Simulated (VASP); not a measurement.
# Yb (Fm-3m) in VASP: single point with PBE

Aim: the single point of Yb with PBE.

Program: VASP 6.6.1. These are calculated values, not measurements. Logs are shortened: lines on timing, memory, paths and dates and some standing lists are left out, and cuts for length are marked.

## 1. The cell of the first run

Symmetry: Fm-3m, No. 225, cubic system. The conventional cell has a = 5.223 Å, b = 5.223 Å, c = 5.223 Å, α = 90.00°, β = 90.00°, γ = 90.00°. Within 4.9 Å of Yb (site symmetry m-3m) lie 12 Yb at 3.69 Å.

## 2. Single point, PBE

The input, INCAR:

```
SYSTEM = Yb
ALGO = Normal
EDIFF = 1E-6
ENCUT = 520
GGA = PE
ISIF = 2
ISMEAR = -1
LASPH = .TRUE.
LCHARG = .TRUE.
LELF = .TRUE.
LREAL = .FALSE.
LVHAR = .TRUE.
LWAVE = .FALSE.
NBANDS = 43
NELM = 100
PREC = Accurate
SIGMA = 0.08
```

The input, KPOINTS:

```
k-points
0
G
  11 11 4
  0 0 0
```

The input, POSCAR:

```
Yb
1.0
    0.0000000000      2.6115853807     -2.6115853807
   -2.6115853807      0.0000000000      2.6115853807
    5.2231707614      5.2231707614      5.2231707614
Yb
3
Direct
    0.0000000000      0.0000000000      0.0000000000
    0.3333333330      0.6666666670      0.3333333330
    0.6666666670      0.3333333330      0.6666666670
```

Potentials or basis: VASP PAW PBE potentials, release 64 (Yb).

Command:

```sh
$ cat potpaw_PBE.64/Yb/POTCAR > POTCAR
$ mpirun -np 1 vasp_std > vasp.out
```

OUTCAR:

```text
SYSTEM = Yb
   EDIFF = 1E-6
   ENCUT = 520
   GGA = PE
   ISIF = 2
   ISMEAR = -1
   LASPH = .TRUE.
   LREAL = .FALSE.
   NELM = 100
   PREC = Accurate

 ion  position               nearest neighbor table
   1  0.000  0.000  0.000-   2 3.69   3 3.69   3 3.69   2 3.69   3 3.69   2 3.69
   2  0.333  0.667  0.333-   1 3.69   1 3.69   1 3.69   3 3.69   3 3.69   3 3.69
   3  0.667  0.333  0.667-   1 3.69   1 3.69   1 3.69   2 3.69   2 3.69   2 3.69

  LATTYP: Found a hexagonal cell.
 ALAT       =     3.6933394647
 C/A-ratio  =     2.4494897428

  Lattice vectors:

 A1 = (   0.0000000000,   2.6115853807,  -2.6115853807)
 A2 = (  -2.6115853807,   0.0000000000,   2.6115853807)
 A3 = (   5.2231707614,   5.2231707614,   5.2231707614)

Analysis of symmetry for initial positions (statically):
=====================================================================
 Subroutine PRICEL returns following result:

  LATTYP: Found a face centered cubic cell.
 ALAT       =     5.2231707562

  Lattice vectors:

 A1 = (   2.6115853781,   2.6115853781,   0.0000000000)
 A2 = (  -0.0000000026,   2.6115853781,   2.6115853807)
 A3 = (   2.6115853859,   0.0000000052,   2.6115853807)

   3 primitive cells build up your supercell.

 Routine SETGRP: Setting up the symmetry group for a
 hexagonal supercell.

 Subroutine GETGRP returns: Found 12 space group operations
 (whereof 12 operations were pure point group operations)
 out of a pool of 24 trial point group operations.

The static configuration has the point symmetry D_3d.

Analysis of symmetry for dynamics (positions and initial velocities):
=====================================================================
 Subroutine PRICEL returns following result:

  LATTYP: Found a face centered cubic cell.
 ALAT       =     5.2231707562

  Lattice vectors:

 A1 = (   2.6115853781,   2.6115853781,   0.0000000000)
 A2 = (  -0.0000000026,   2.6115853781,   2.6115853807)
 A3 = (   2.6115853859,   0.0000000052,   2.6115853807)

   3 primitive cells build up your supercell.

 Routine SETGRP: Setting up the symmetry group for a
 hexagonal supercell.

 Subroutine GETGRP returns: Found 12 space group operations
 (whereof 12 operations were pure point group operations)
 out of a pool of 24 trial point group operations.

The dynamic configuration has the point symmetry D_3d.

 Subroutine INISYM returns: Found 12 space group operations
 (whereof 12 operations are pure point group operations),
 and found     3 'primitive' translations

----------------------------------------------------------------------------------------

                                     Primitive cell

  volume of cell :      35.6240

  direct lattice vectors                    reciprocal lattice vectors
     2.611585378  2.611585378  0.000000000     0.191454586  0.191454588 -0.191454587
    -0.000000003  2.611585378  2.611585381    -0.191454587  0.191454587  0.191454587
     2.611585386  0.000000005  2.611585381     0.191454587 -0.191454587  0.191454587

  length of vectors
     3.693339461  3.693339463  3.693339468     0.331609072  0.331609072  0.331609072

  position of ions in fractional coordinates (direct lattice)
     0.000000000  0.000000000  0.000000000

  ion indices of the primitive-cell ions
   primitive index   ion index
                 1           1

----------------------------------------------------------------------------------------

 KPOINTS: k-points

Automatic generation of k-mesh.
 Grid dimensions read from file:
 generate k-points for:   11   11    4

 Generating k-lattice:

  Cartesian coordinates                     Fractional coordinates (reciprocal lattice)
    -0.011603308  0.023206617 -0.011603308     0.090909091  0.000000000  0.000000000
    -0.023206617  0.011603308  0.011603308     0.000000000  0.090909091  0.000000000
     0.015954549  0.015954549  0.015954549     0.000000000  0.000000000  0.250000000

  Length of vectors
     0.028422185  0.028422185  0.027634089

  Shift w.r.t. Gamma in fractional coordinates (k-lattice)
     0.000000000  0.000000000  0.000000000

 Subroutine IBZKPT returns following result:
 ===========================================

 Found     58 irreducible k-points:

 Following reciprocal coordinates:
            Coordinates               Weight
  0.000000  0.000000  0.000000      1.000000
  0.090909  0.000000  0.000000      6.000000
  0.181818  0.000000  0.000000      6.000000
  0.272727  0.000000  0.000000      6.000000
  0.363636  0.000000  0.000000      6.000000
  0.454545  0.000000  0.000000      6.000000
[... 16 lines left out ...]
  0.000000  0.272727  0.250000      6.000000
  0.363636  0.000000  0.250000      6.000000
 [... further k-points ...]
   k-points           NKPTS =     58   k-points in BZ     NKDIM =     58   number of bands    NBANDS=     43
   number of dos      NEDOS =    301   number of ions     NIONS =      3
   total plane-waves  NPLWV =  54880
   dimension x,y,z NGX =    28 NGY =   28 NGZ =   70
   dimension x,y,z NGXF=    56 NGYF=   56 NGZF=  140
   ions per type =               3
   NGX,Y,Z   is equivalent  to a cutoff of  12.60, 12.60, 12.86 a.u.
   NGXF,Y,Z  is equivalent  to a cutoff of  25.21, 25.21, 25.73 a.u.
 SYSTEM =  Yb
   PREC   = accura    normal or accurate (medium, high low for compatibility)
   ISTART =      0    job   : 0-new  1-cont  2-samecut
   ICHARG =      2    charge: 1-file 2-atom 10-const
   ISPIN  =      1    spin polarized calculation?
   LNONCOLLINEAR =      F non collinear calculations
   LSORBIT =      F    spin-orbit coupling
   LASPH  =      T    aspherical Exc in radial PAW
   ENCUT  =  520.0 eV  38.22 Ry    6.18 a.u.   6.87  6.87 16.82*2*pi/ulx,y,z
   NELM   =    100;   NELMIN=  2; NELMDL= -5     # of ELM steps
   EDIFF  = 0.1E-05   stopping-criterion for ELM
   LREAL  =      F    real-space projection
   EDIFFG = 0.1E-04   stopping-criterion for IOM
   NSW    =      0    number of steps for IOM
   IBRION =     -1    ionic relax: 0-MD 1-quasi-New 2-CG
   NFREE  =      0    steps in history (QN), initial steepest desc. (CG)
   ISIF   =      2    stress and relaxation
   ISYM   =      2    0-nonsym 1-usesym 2-fastsym
   POTIM  = 0.5000    time-step for ionic-motion
   TEBEG  =    0.0;   TEEND  =   0.0 temperature during run
   PSTRESS=    0.0 pullay stress
   NELECT =      72.0000    total number of electrons
   NUPDOWN=      -1.0000    fix difference up-down
   EMIN   =  10.00;   EMAX   =-10.00  energy-range for DOS
   EFERMI =   0.00;   METHOD = LEGACY
   ISMEAR =    -1;   SIGMA  =   0.08  broadening in eV -4-tet -1-fermi 0-gaus
   EFERMI_NEDOS =   21; number of points for ismear=-14 and -15
   IALGO  =     38    algorithm
   IMIX   =      4    mixing-type and parameters
     AMIX     =   0.40;   BMIX     =  1.00
     AMIX_MAG =   1.60;   BMIX_MAG =  1.00
  volume/ion in A,a.u.               =      35.62       240.40
  Fermi-wavevector in a.u.,A,eV,Ry     =   1.435151  2.712043 28.023365  2.059659
  Thomas-Fermi vector in A             =   2.554481
   LORBIT       =      0    0 simple, 1 ext, 2 COOP (PROOUT), +10 PAW based schemes
   GGA     = PE    functional components
   LHFCALC =     F    Hartree Fock is set to
   AEXX    =    0.0000 exact exchange contribution
   IVDW    =     0    specifies the selected vdW correction
   LEPSILON=     F    determine dielectric tensor
   LRPA    =     F    only Hartree local field effects (RPA)
 non-spin polarized calculation
  energy-cutoff  :      520.00
  volume of cell :      106.87
 maximum number of plane-waves:      2902
   NGX = 13   NGY = 13   NGZ = 33

 number of electron      72.0000005 magnetization

 Free energy of the ion-electron system (eV)
  ---------------------------------------------------
  ext. energy  EPLUGINS =         0.00000000
  ---------------------------------------------------
  free energy    TOTEN  =       -10.75516600 eV

  energy without entropy =      -10.59743283  energy(sigma->0) =      -10.67629942

 E-fermi :   1.6423     XC(G=0):  -9.4838

 val. band max:        1.6254092102   @ k =   0.2727   0.0000   0.5000
 cond. band min:       1.6635238632   @ k =   0.3636   0.2727   0.0000
 fundamental gap:      0.0381146529
 Fermi energy:         1.6422633304

 k-point     1 :       0.0000    0.0000    0.0000
  band No.  band energies     occupation
      1     -50.1493      2.00000
      2     -50.1364      2.00000
      3     -50.1364      2.00000
      4     -22.5865      2.00000
      5     -22.5865      2.00000
      6     -22.3590      2.00000
[... 35 lines left out ...]
     42       4.5124      0.00000
     43       4.5124      0.00000

 k-point     2 :       0.0909    0.0000    0.0000
  band No.  band energies     occupation
      1     -50.1481      2.00000
      2     -50.1357      2.00000
      3     -50.1357      2.00000
      4     -22.5836      2.00000
      5     -22.5826      2.00000
      6     -22.3845      2.00000
[... 35 lines left out ...]
     42       4.5587      0.00000
     43       4.5696      0.00000

 k-point     3 :       0.1818    0.0000    0.0000
  band No.  band energies     occupation
      1     -50.1447      2.00000
      2     -50.1338      2.00000
      3     -50.1336      2.00000
      4     -22.5807      2.00000
      5     -22.5735      2.00000
      6     -22.4352      2.00000
[... 35 lines left out ...]
     42       4.7373      0.00000
     43       4.7415      0.00000

 k-point     4 :       0.2727    0.0000    0.0000
  band No.  band energies     occupation
      1     -50.1402      2.00000
      2     -50.1316      2.00000
      3     -50.1308      2.00000
      4     -22.5920      2.00000
      5     -22.5776      2.00000
      6     -22.4959      2.00000
[... 863 lines left out ...]
     42       4.4022      0.00000
     43       4.9666      0.00000

 k-point    23 :       0.0000    0.2727    0.2500
  band No.  band energies     occupation
      1     -50.1396      2.00000
      2     -50.1337      2.00000
      3     -50.1293      2.00000
      4     -22.5823      2.00000
      5     -22.5534      2.00000
      6     -22.5228      2.00000
[... 35 lines left out ...]
     42       4.6702      0.00000
     43       4.6731      0.00000

 k-point    24 :       0.3636    0.0000    0.2500
  band No.  band energies     occupation
      1     -50.1344      2.00000
      2     -50.1323      2.00000
      3     -50.1270      2.00000
      4     -22.6278      2.00000
      5     -22.6195      2.00000
      6     -22.5575      2.00000
[... 35 lines left out ...]
     42       3.8120      0.00000
     43       4.6265      0.00000

 [... further k-points ...]
[... 5 lines left out ...]
  --------------------------------------------------------------------------------------
  -------------------------------------------------------------------------------------
  Total       -0.2612991     -0.2612991     -0.2612991      0.0182679      0.0182679      0.0182679
  in kB       -3.9172791     -3.9172791     -3.9172791      0.2738638      0.2738638      0.2738638
  external PRESSURE =      -3.9172791 kB  Pullay stress =       0.0000000 kB

 VOLUME and BASIS-vectors are now :
 -----------------------------------------------------------------------------
  energy-cutoff  :      520.00
  volume of cell :      106.87
      direct lattice vectors                 reciprocal lattice vectors
     0.000000000  2.611585381 -2.611585381    -0.127636391  0.255272782 -0.127636391
    -2.611585381  0.000000000  2.611585381    -0.255272782  0.127636391  0.127636391
     5.223170761  5.223170761  5.223170761     0.063818196  0.063818196  0.063818196

 POSITION                                       TOTAL-FORCE (eV/Angst)
 -----------------------------------------------------------------------------------
      0.00000      0.00000      0.00000        -0.000000     -0.000000      0.000000
     -0.00000      2.61159      2.61159        -0.000000      0.000000     -0.000000
      2.61159      5.22317      2.61159         0.000000      0.000000      0.000000
 -----------------------------------------------------------------------------------
    total drift:                               -0.000000      0.000000      0.000000

  FREE ENERGIE OF THE ION-ELECTRON SYSTEM (eV)
  ---------------------------------------------------
  free  energy   TOTEN  =       -10.7551659965 eV

  energy  without entropy=      -10.5974328347  energy(sigma->0) =      -10.67629942
```

It took 5.9 min on 1 thread of Intel Xeon 6975P-C (Granite Rapids), shared host; peak memory 0.37 GiB.

What came out:

| Item | Value |
| --- | --- |
| Free energy | -10.7552 eV |
| Pressure | -0.4 GPa |
| Band gap on the k mesh | zero (bands 36 and 37 overlap by 0.01 eV) |

Caveat: spin-orbit coupling is left out, which moves the levels of the heavy elements. Spin polarisation is off, so any magnetic state and its effect on volume and gap are missing.

The gap in the log of VASP goes by the Fermi energy; the results here count the filled bands.